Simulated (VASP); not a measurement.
Runs of VASP 6.6.1 on K. The structure is that of space group Im-3m (No. 229), or close to it. The cells are those of the table. 

```csv
cell,gap on the mesh (eV),pressure (GPa)
"a = 4.444 Å, angles 110.3, 110.3, 107.8°, 1 atom",none,0.4
"a = 4.490 Å, angles 108.7, 108.7, 111.1°, 1 atom",none,0.2
"a = 4.603 Å, angles 109.5°, 1 atom",none,(a)
"a = 4.444 Å, angles 109.1, 109.1, 110.3°, 1 atom",none,0.4
"a = 4.421 Å, angles 109.9, 109.9, 108.6°, 1 atom",none,0.4
"a = 4.466 Å, angles 109.5°, 1 atom",none,0.3
"a = 4.489 Å, angles 109.9, 109.9, 108.7°, 1 atom",none,0.2
"a = 4.398 Å, angles 109.5°, 1 atom",none,0.5
```

Alike in all rows: task single point; level PBE; potentials or basis VASP PAW PBE potentials, release 64 (K_sv); no spin polarisation; k mesh 14 × 14 × 14; cutoff (eV) 520; smearing gaussian 0.15 eV.

Estimate the missing entries.

(a) -0.1.

A gap of «none» marks levels without a gap at the run's occupations.

Timing: 8 timed runs behind this (PBE single point) took 39 s to 2.6 min of wall time each (median 1.8 min), on one MPI rank of Intel Xeon Platinum 8259CL (Skylake/Cascade Lake). Launch command: `mpirun -np 1 vasp_std > vasp.out`. The hosts were shared with other jobs, which can slow a run.
